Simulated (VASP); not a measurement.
# RbHfC4 (F-43m) in VASP: further runs

Runs on RbHfC4. Level: PBE. Tasks: single point.

All numbers are computed with VASP 6.6.1; they aren't measurements. Logs are shortened: lines on timing, memory, paths and dates and some standing lists are left out, and cuts for length are marked.

### Step 1. The cell of the first run

The structure is cubic, space group F-43m (No. 216). The conventional cell has a = 6.686 Å, b = 6.686 Å, c = 6.686 Å, α = 90.00°, β = 90.00°, γ = 90.00°. Within 3.8 Å of Rb (site symmetry -43m) lie 12 C at 2.89 Å and 4 Hf at 2.90 Å. Within 3.6 Å of Hf (site symmetry -43m) lie 12 C at 2.73 Å and 4 Rb at 2.90 Å. Within 2.1 Å of C (site symmetry 3m) lie 3 C at 1.60 Å.

### Step 2. Single point, PBE

Input file INCAR:

```
PREC = Accurate ; ENCUT = 600
EDIFF = 1E-6 ; ISMEAR = 0
SIGMA = 0.1 ; LREAL = False
LASPH = True ; NELM = 120
ALGO = Normal ; ISIF = 2
LWAVE = False ; LCHARG = True
GGA = PE ; LELF = True
LVHAR = True ; NBANDS = 26
GGA_COMPAT = False
```

Input file KPOINTS:

```
regular mesh
0
Gamma
  10 10 10
```

Input file POSCAR:

```
RbHfC4
1.0
    0.0000000000      3.3429258090      3.3429258090
    3.3429258090      0.0000000000      3.3429258090
    3.3429258090      3.3429258090      0.0000000000
Rb Hf C
1 1 4
Direct
    0.0000000000      0.0000000000      0.0000000000
    0.2500000000      0.2500000000      0.2500000000
    0.2457080463      0.5847639846      0.5847639846
    0.5847639846      0.5847639846      0.5847639846
    0.5847639846      0.2457080463      0.5847639846
    0.5847639846      0.5847639846      0.2457080463
```

Potentials or basis: VASP PAW PBE potentials, release 64 (Rb_sv, Hf_pv, C).

Command:

```bash
$ cat potpaw_PBE.64/Rb_sv/POTCAR potpaw_PBE.64/Hf_pv/POTCAR potpaw_PBE.64/C/POTCAR > POTCAR
$ mpirun -np 1 vasp_std > vasp.out
```

OUTCAR:

```text
PREC = Accurate
   ENCUT = 600
   EDIFF = 1E-6
   ISMEAR = 0
   LREAL = False
   LASPH = True
   NELM = 120
   ISIF = 2
   GGA = PE

 ion  position               nearest neighbor table
   1  0.000  0.000  0.000-   3 2.89   5 2.89   6 2.89   4 2.89   4 2.89   4 2.89   3 2.89   5 2.89
                             5 2.89   6 2.89   3 2.89   6 2.89   2 2.90   2 2.90   2 2.90   2 2.90
   2  0.250  0.250  0.250-   3 2.73   5 2.73   3 2.73   6 2.73   5 2.73   6 2.73   4 2.73   4 2.73
                             4 2.73   3 2.73   5 2.73   6 2.73   1 2.90   1 2.90   1 2.90   1 2.90
   3  0.246  0.585  0.585-   4 1.60   5 1.60   6 1.60   2 2.73   2 2.73   2 2.73   1 2.89   1 2.89
                             1 2.89
   4  0.585  0.585  0.585-   3 1.60   5 1.60   6 1.60   2 2.73   2 2.73   2 2.73   1 2.89   1 2.89
                             1 2.89
   5  0.585  0.246  0.585-   3 1.60   4 1.60   6 1.60   2 2.73   2 2.73   2 2.73   1 2.89   1 2.89
                             1 2.89
   6  0.585  0.585  0.246-   3 1.60   4 1.60   5 1.60   2 2.73   2 2.73   2 2.73   1 2.89   1 2.89
                             1 2.89

  LATTYP: Found a face centered cubic cell.
 ALAT       =     6.6858516180

  Lattice vectors:

 A1 = (   0.0000000000,   3.3429258090,   3.3429258090)
 A2 = (   3.3429258090,   0.0000000000,   3.3429258090)
 A3 = (   3.3429258090,   3.3429258090,   0.0000000000)

Analysis of symmetry for initial positions (statically):
=====================================================================
 Subroutine PRICEL returns:
 Original cell was already a primitive cell.

 Routine SETGRP: Setting up the symmetry group for a
 face centered cubic supercell.

 Subroutine GETGRP returns: Found 24 space group operations
 (whereof 24 operations were pure point group operations)
 out of a pool of 48 trial point group operations.

The static configuration has the point symmetry T_d .

Analysis of symmetry for dynamics (positions and initial velocities):
=====================================================================
 Subroutine PRICEL returns:
 Original cell was already a primitive cell.

 Routine SETGRP: Setting up the symmetry group for a
 face centered cubic supercell.

 Subroutine GETGRP returns: Found 24 space group operations
 (whereof 24 operations were pure point group operations)
 out of a pool of 48 trial point group operations.

The dynamic configuration has the point symmetry T_d .

 Subroutine INISYM returns: Found 24 space group operations
 (whereof 24 operations are pure point group operations),
 and found     1 'primitive' translations

----------------------------------------------------------------------------------------

                                     Primitive cell

  volume of cell :      74.7154

  direct lattice vectors                    reciprocal lattice vectors
     0.000000000  3.342925809  3.342925809    -0.149569577  0.149569577  0.149569577
     3.342925809  0.000000000  3.342925809     0.149569577 -0.149569577  0.149569577
     3.342925809  3.342925809  0.000000000     0.149569577  0.149569577 -0.149569577

  length of vectors
     4.727611017  4.727611017  4.727611017     0.259062107  0.259062107  0.259062107

  position of ions in fractional coordinates (direct lattice)
     0.000000000  0.000000000  0.000000000
     0.250000000  0.250000000  0.250000000
     0.245708046  0.584763985  0.584763985
     0.584763985  0.584763985  0.584763985
     0.584763985  0.245708046  0.584763985
     0.584763985  0.584763985  0.245708046

  ion indices of the primitive-cell ions
   primitive index   ion index
                 1           1
                 2           2
                 3           3
                 4           4
                 5           5
                 6           6

----------------------------------------------------------------------------------------

 KPOINTS: regular mesh

Automatic generation of k-mesh.
 Grid dimensions read from file:
 generate k-points for:   10   10   10

 Generating k-lattice:

  Cartesian coordinates                     Fractional coordinates (reciprocal lattice)
    -0.014956958  0.014956958  0.014956958     0.100000000  0.000000000  0.000000000
     0.014956958 -0.014956958  0.014956958     0.000000000  0.100000000  0.000000000
     0.014956958  0.014956958 -0.014956958     0.000000000  0.000000000  0.100000000

  Length of vectors
     0.025906211  0.025906211  0.025906211

  Shift w.r.t. Gamma in fractional coordinates (k-lattice)
     0.000000000  0.000000000  0.000000000

 Subroutine IBZKPT returns following result:
 ===========================================

 Found     47 irreducible k-points:

 Following reciprocal coordinates:
            Coordinates               Weight
  0.000000  0.000000  0.000000      1.000000
  0.100000  0.000000  0.000000      8.000000
  0.200000  0.000000  0.000000      8.000000
  0.300000  0.000000  0.000000      8.000000
  0.400000  0.000000  0.000000      8.000000
  0.500000  0.000000  0.000000      4.000000
[... 16 lines left out ...]
  0.300000  0.300000  0.000000      6.000000
  0.400000  0.300000  0.000000     24.000000
 [... further k-points ...]
   k-points           NKPTS =     47   k-points in BZ     NKDIM =     47   number of bands    NBANDS=     26
   number of dos      NEDOS =    301   number of ions     NIONS =      6
   total plane-waves  NPLWV =  64000
   dimension x,y,z NGX =    40 NGY =   40 NGZ =   40
   dimension x,y,z NGXF=    80 NGYF=   80 NGZF=   80
   ions per type =               1   1   4
   NGX,Y,Z   is equivalent  to a cutoff of  14.07, 14.07, 14.07 a.u.
   NGXF,Y,Z  is equivalent  to a cutoff of  28.13, 28.13, 28.13 a.u.
 SYSTEM =  unknown system
   PREC   = accura    normal or accurate (medium, high low for compatibility)
   ISTART =      0    job   : 0-new  1-cont  2-samecut
   ICHARG =      2    charge: 1-file 2-atom 10-const
   ISPIN  =      1    spin polarized calculation?
   LNONCOLLINEAR =      F non collinear calculations
   LSORBIT =      F    spin-orbit coupling
   LASPH  =      T    aspherical Exc in radial PAW
   ENCUT  =  600.0 eV  44.10 Ry    6.64 a.u.   9.44  9.44  9.44*2*pi/ulx,y,z
   NELM   =    120;   NELMIN=  2; NELMDL= -5     # of ELM steps
   EDIFF  = 0.1E-05   stopping-criterion for ELM
   LREAL  =      F    real-space projection
   EDIFFG = 0.1E-04   stopping-criterion for IOM
   NSW    =      0    number of steps for IOM
   IBRION =     -1    ionic relax: 0-MD 1-quasi-New 2-CG
   NFREE  =      0    steps in history (QN), initial steepest desc. (CG)
   ISIF   =      2    stress and relaxation
   ISYM   =      2    0-nonsym 1-usesym 2-fastsym
   POTIM  = 0.5000    time-step for ionic-motion
   TEBEG  =    0.0;   TEEND  =   0.0 temperature during run
   PSTRESS=    0.0 pullay stress
   NELECT =      35.0000    total number of electrons
   NUPDOWN=      -1.0000    fix difference up-down
   EMIN   =  10.00;   EMAX   =-10.00  energy-range for DOS
   EFERMI =   0.00;   METHOD = LEGACY
   ISMEAR =     0;   SIGMA  =   0.10  broadening in eV -4-tet -1-fermi 0-gaus
   EFERMI_NEDOS =   21; number of points for ismear=-14 and -15
   IALGO  =     38    algorithm
   IMIX   =      4    mixing-type and parameters
     AMIX     =   0.40;   BMIX     =  1.00
     AMIX_MAG =   1.60;   BMIX_MAG =  1.00
  volume/ion in A,a.u.               =      12.45        84.03
  Fermi-wavevector in a.u.,A,eV,Ry     =   1.271435  2.402663 21.994451  1.616547
  Thomas-Fermi vector in A             =   2.404368
   LORBIT       =      0    0 simple, 1 ext, 2 COOP (PROOUT), +10 PAW based schemes
   GGA     = PE    functional components
   LHFCALC =     F    Hartree Fock is set to
   AEXX    =    0.0000 exact exchange contribution
   IVDW    =     0    specifies the selected vdW correction
   LEPSILON=     F    determine dielectric tensor
   LRPA    =     F    only Hartree local field effects (RPA)
 non-spin polarized calculation
 Gauss-broadening in eV      SIGMA  =   0.10
  energy-cutoff  :      600.00
  volume of cell :       74.72
 maximum number of plane-waves:      2521
 NGX is ok and might be reduce to    40
   NGX = 19   NGY = 19   NGZ = 19

 number of electron      35.0000001 magnetization

 Free energy of the ion-electron system (eV)
  ---------------------------------------------------
  ext. energy  EPLUGINS =         0.00000000
  ---------------------------------------------------
  free energy    TOTEN  =       -37.01935674 eV

  energy without entropy =      -37.00569604  energy(sigma->0) =      -37.01252639

 E-fermi :   5.9802     XC(G=0): -11.1841

 val. band max:        5.9550871998   @ k =  -0.4000   0.2000   0.0000
 cond. band min:       5.9856231617   @ k =  -0.3000   0.2000   0.0000
 fundamental gap:      0.0305359618
 Fermi energy:         5.9802107503

 k-point     1 :       0.0000    0.0000    0.0000
  band No.  band energies     occupation
      1     -27.2641      2.00000
      2     -27.2641      2.00000
      3     -27.2641      2.00000
      4     -22.0628      2.00000
      5     -14.7004      2.00000
      6      -6.8366      2.00000
[... 18 lines left out ...]
     25      11.8258      0.00000
     26      11.8258      0.00000

 k-point     2 :       0.1000    0.0000    0.0000
  band No.  band energies     occupation
      1     -27.2672      2.00000
      2     -27.2644      2.00000
      3     -27.2644      2.00000
      4     -22.0566      2.00000
      5     -14.7013      2.00000
      6      -6.8160      2.00000
[... 18 lines left out ...]
     25      11.2754      0.00000
     26      11.8401      0.00000

 k-point     3 :       0.2000    0.0000    0.0000
  band No.  band energies     occupation
      1     -27.2755      2.00000
      2     -27.2652      2.00000
      3     -27.2652      2.00000
      4     -22.0403      2.00000
      5     -14.7018      2.00000
      6      -6.7599      2.00000
[... 572 lines left out ...]
 k-point    23 :       0.3000    0.3000    0.0000
  band No.  band energies     occupation
      1     -27.2887      2.00000
      2     -27.2688      2.00000
      3     -27.2688      2.00000
      4     -22.0074      2.00000
      5     -14.6730      2.00000
      6      -6.9891      2.00000
[... 18 lines left out ...]
     25       9.9897      0.00000
     26      12.6415      0.00000

 k-point    24 :       0.4000    0.3000    0.0000
  band No.  band energies     occupation
      1     -27.2936      2.00000
      2     -27.2707      2.00000
      3     -27.2697      2.00000
      4     -21.9954      2.00000
      5     -14.6586      2.00000
      6      -7.2061      2.00000
[... 18 lines left out ...]
     25      10.1477      0.00000
     26      12.4952      0.00000

 [... further k-points ...]

------------------------ aborting loop because EDIFF is reached ----------------------------------------

  FORCE on cell =-STRESS in cart. coord.  units (eV):
  Direction    XX          YY          ZZ          XY          YZ          ZX
  --------------------------------------------------------------------------------------
  -------------------------------------------------------------------------------------
  Total       -0.0514772     -0.0514772     -0.0514772      0.0000000     -0.0000000      0.0000000
  in kB       -1.1038629     -1.1038629     -1.1038629      0.0000000     -0.0000000      0.0000000
  external PRESSURE =      -1.1038629 kB  Pullay stress =       0.0000000 kB

 VOLUME and BASIS-vectors are now :
 -----------------------------------------------------------------------------
  energy-cutoff  :      600.00
  volume of cell :       74.72
      direct lattice vectors                 reciprocal lattice vectors
     0.000000000  3.342925809  3.342925809    -0.149569577  0.149569577  0.149569577
     3.342925809  0.000000000  3.342925809     0.149569577 -0.149569577  0.149569577
     3.342925809  3.342925809  0.000000000     0.149569577  0.149569577 -0.149569577

 POSITION                                       TOTAL-FORCE (eV/Angst)
 -----------------------------------------------------------------------------------
      0.00000      0.00000      0.00000         0.000000      0.000000      0.000000
      1.67146      1.67146      1.67146         0.000000      0.000000      0.000000
      3.90965      2.77621      2.77621         0.042664     -0.042664     -0.042664
      3.90965      3.90965      3.90965         0.042664      0.042664      0.042664
      2.77621      3.90965      2.77621        -0.042664      0.042664     -0.042664
      2.77621      2.77621      3.90965        -0.042664     -0.042664      0.042664
 -----------------------------------------------------------------------------------
    total drift:                               -0.000000     -0.000000     -0.000000

  FREE ENERGIE OF THE ION-ELECTRON SYSTEM (eV)
  ---------------------------------------------------
  free  energy   TOTEN  =       -37.0193567390 eV

  energy  without entropy=      -37.0056960438  energy(sigma->0) =      -37.01252639
```

It took 2 min on 1 thread of Intel Xeon 8481C, shared host; peak memory 0.31 GiB.

What came out:

| Quantity | Value |
| --- | --- |
| Free energy | -37.0194 eV |
| Pressure | -0.1 GPa |
| Largest force | 0.074 eV/Å |
| Band gap on the k mesh | zero (an odd number of electrons rules out a gap without spin polarisation) |

Forces in eV/Å, atoms in the order of the input:
```
Rb   0.000  0.000  0.000
Hf   0.000  0.000  0.000
C    0.043 -0.043 -0.043
C    0.043  0.043  0.043
C   -0.043  0.043 -0.043
C   -0.043 -0.043  0.043
```

Levels at points of the mesh, in eV from the Fermi level:
```
           k point  band 14  band 15  band 16  band 17  band 18  band 19  band 20  band 21
(0.00, 0.00, 0.00)    -4.79    -3.73    -3.73    -3.73     1.59     1.59     1.59     2.43
(0.50, 0.00, 0.00)    -3.82    -3.45    -2.50    -2.50     0.07     0.35     0.35     1.72
(0.50, 0.50, 0.00)    -4.02    -3.14    -2.43    -2.43    -1.05     0.69     0.69     1.19
```

Caveat: spin-orbit coupling is left out, which moves the levels of the heavy elements; an odd number of electrons without spin polarisation forces a metal; a magnetic or distorted state may lie lower.

### Step 3. Single point, PBE

This run uses another cell than the first one, of 18.52 Å³/atom.

Input file INCAR:

```
SYSTEM = RbHfC4
ALGO = Normal
EDIFF = 1E-6
ENCUT = 600
GGA = PE
GGA_COMPAT = .False.
ISIF = 2
ISMEAR = 0
LASPH = .True.
LCHARG = .False.
LREAL = .False.
LWAVE = .False.
NBANDS = 26
NELM = 120
PREC = Accurate
SIGMA = 0.1
```

Input file KPOINTS:

```
k-points
0
Gamma
  4 4 4
  0 0 0
```

Input file POSCAR:

```
RbHfC4
1.0
    0.0000000000      3.8156377900      3.8156377900
    3.8156377900      0.0000000000      3.8156377900
    3.8156377900      3.8156377900      0.0000000000
Rb Hf C
1 1 4
Direct
    0.0000000000      0.0000000000      0.0000000000
    0.7500000000      0.7500000000      0.7500000000
    0.3751701300      0.8744896100      0.3751701300
    0.3751701300      0.3751701300      0.8744896100
    0.3751701300      0.3751701300      0.3751701300
    0.8744896100      0.3751701300      0.3751701300
```

Potentials or basis: VASP PAW PBE potentials, release 64 (Rb_sv, Hf_pv, C).

Command:

```bash
$ cat potpaw_PBE.64/Rb_sv/POTCAR potpaw_PBE.64/Hf_pv/POTCAR potpaw_PBE.64/C/POTCAR > POTCAR
$ mpirun -np 1 vasp_std > vasp.out
```

It took 64 s on 1 thread of Intel Xeon 8481C, shared host; peak memory 0.33 GiB.

The run converged. Its results:

- Free energy: -27.1913 eV
- Pressure: -20.6 GPa
- Largest force: 0.430 eV/Å
- Band gap on the k mesh: zero (an odd number of electrons rules out a gap without spin polarisation)

Forces on the atoms (eV/Å):
```
Rb   0.000  0.000  0.000
Hf   0.000  0.000  0.000
C   -0.248  0.248 -0.248
C   -0.248 -0.248  0.248
C    0.248  0.248  0.248
C    0.248 -0.248 -0.248
```

Levels at points of the mesh, in eV from the Fermi level:
```tsv
k point	band 13	band 14	band 15	band 16	band 17	band 18	band 19	band 20	band 21	band 22
(0.00, 0.00, 0.00)	-2.26	-2.26	-2.26	-2.11	-2.11	0.82	1.74	1.74	1.74	2.54
(0.50, 0.00, 0.00)	-1.81	-1.81	-0.76	-0.46	-0.46	-0.15	-0.15	0.78	1.14	2.10
(0.50, 0.50, 0.00)	-2.34	-0.79	-0.42	-0.42	0.02	0.23	0.31	0.43	0.43	1.63
```

Caveat: the cell stands under tension; spin-orbit coupling is left out, which moves the levels of the heavy elements; an odd number of electrons without spin polarisation forces a metal; a magnetic or distorted state may lie lower.

The gap in the log of VASP goes by the Fermi energy; the results here count the filled bands.